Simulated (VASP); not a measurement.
# Ti6GeN8 (a cell with a defect): single point with LDA

Ti6GeN8 (a cell with a defect):

```
Ti N Ge
1.0
     0.00000    4.24659    4.24659
     4.24659    0.00000    4.24659
     4.24659    4.24659    0.00000
Ti N Ge
6 8 1
Direct
  0.01477 0.99956 0.99273
  0.01502 0.52296 0.98320
  0.01495 0.52297 0.47882
  0.47880 0.96871 0.05246
  0.47884 0.96875 0.49994
  0.50010 0.51110 0.99433
  0.25473 0.26202 0.24157
  0.27493 0.25289 0.73609
  0.25136 0.74794 0.23790
  0.25138 0.74795 0.76267
  0.76268 0.26024 0.21261
  0.76265 0.26022 0.76433
  0.76000 0.74767 0.24612
  0.73987 0.77094 0.74457
  0.64835 0.25096 0.55039
```

```
Program             : VASP 6.6.1
Task                : single point
Functional          : LDA
Potentials or basis : VASP PAW LDA potentials, release 64 (Ti_sv, N, Ge_d)
Cutoff              : 520 eV
k mesh              : 4 × 4 × 4
Occupations         : methfessel-paxton, width 0.1 eV
Spin                : no spin polarisation
```

| Quantity | Value |
| --- | --- |
| Pressure | -6.2 GPa |
| Largest force | 0.288 eV/Å |
| Band gap on the k mesh | zero (bands 63 and 64 overlap by 1.60 eV) |

Forces on the atoms (eV/Å):
```
Ti   0.042 -0.034  0.014
Ti   0.031  0.028  0.027
Ti  -0.032 -0.032  0.036
Ti  -0.039 -0.016 -0.013
Ti   0.016  0.038 -0.009
Ti  -0.032  0.038  0.028
N   -0.020  0.022  0.175
N   -0.071  0.068 -0.029
N   -0.209 -0.197  0.020
N    0.197  0.209  0.022
N    0.071 -0.038 -0.045
N    0.055 -0.047 -0.034
N    0.018 -0.017  0.153
N    0.025 -0.026 -0.209
Ge  -0.052  0.004 -0.138
```

Stress tensor (GPa, compression positive):
```
-6.54  5.35  0.39
 5.35 -6.52 -0.36
 0.39 -0.36 -5.58
```

Levels at points of the mesh, in eV from the Fermi level:
| k point | band 61 | band 62 | band 63 | band 64 | band 65 | band 66 |
| --- | --- | --- | --- | --- | --- | --- |
| (0.00, 0.00, 0.00) | -1.72 | -1.57 | -1.42 | -1.36 | 0.22 | 0.36 |
| (0.50, 0.00, 0.00) | -2.09 | -0.04 | 0.10 | 0.14 | 0.32 | 0.50 |
| (0.00, 0.50, 0.00) | -2.05 | -0.23 | 0.05 | 0.13 | 0.47 | 0.56 |
| (0.00, 0.00, 0.50) | -2.05 | -0.41 | -0.02 | 0.33 | 0.42 | 0.53 |
| (0.50, 0.50, 0.50) | -2.05 | -0.41 | -0.02 | 0.33 | 0.42 | 0.53 |
| (0.50, 0.50, 0.00) | -2.33 | -1.47 | -0.29 | 0.52 | 1.13 | 1.18 |
| (0.00, 0.50, 0.50) | -2.28 | -0.87 | -0.60 | 0.60 | 0.86 | 1.02 |
| (0.50, 0.00, 0.50) | -2.28 | -0.87 | -0.60 | 0.60 | 0.86 | 1.02 |

Run time: 9.2 min on 1 thread of Oxide Virtual Turin-like Processor (shared host), peak memory 0.44 GiB.
